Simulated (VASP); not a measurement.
Here is a VASP 6.6.1 calculation.

File INCAR:

```
SYSTEM = Au
PREC = Accurate ; ENCUT = 400
EDIFF = 1E-6 ; ISMEAR = 0
SIGMA = 0.1 ; LREAL = .False.
LASPH = .True. ; NELM = 120
ALGO = Normal ; ISIF = 2
LWAVE = .False. ; LCHARG = .False.
GGA = PE ; NBANDS = 18
GGA_COMPAT = .False.
```

KPOINTS

```
Automatic mesh
0
Gamma
  8 8 8
  0 0 0
```

The input POSCAR:

```
Au
1.0
    0.0000000000      0.0000000000      5.6000000000
   -3.6300000000      3.6300000000      2.8000000000
   -3.6300000000     -3.6300000000      2.8000000000
Au
2
Direct
    0.2500000000      0.0000000000      0.0000000000
    0.7500000000      0.0000000000      0.0000000000
```

Potentials or basis: VASP PAW PBE potentials, release 64 (Au).

The run is started by

```console
$ cat potpaw_PBE.64/Au/POTCAR > POTCAR
$ mpirun -np 1 vasp_std > vasp.out
```

Problem. What does it give for the band gap on the k mesh?

Solution. Zero (bands 11 and 12 overlap by 0.04 eV).

Problem. What does it give for the pressure?

Solution. -2.0 GPa.

Stress tensor (GPa, compression positive):
```
-0.26  0.00  0.00
 0.00 -0.26  0.00
 0.00  0.00 -5.58
```

Caveat: spin-orbit coupling is left out, which moves the levels of the heavy elements.

Cost: the PBE single point behind this (2 atoms in its input) took 2 min (wall time) on one MPI rank of Intel Xeon 8259CL. The host was shared with other jobs, which can slow a run.
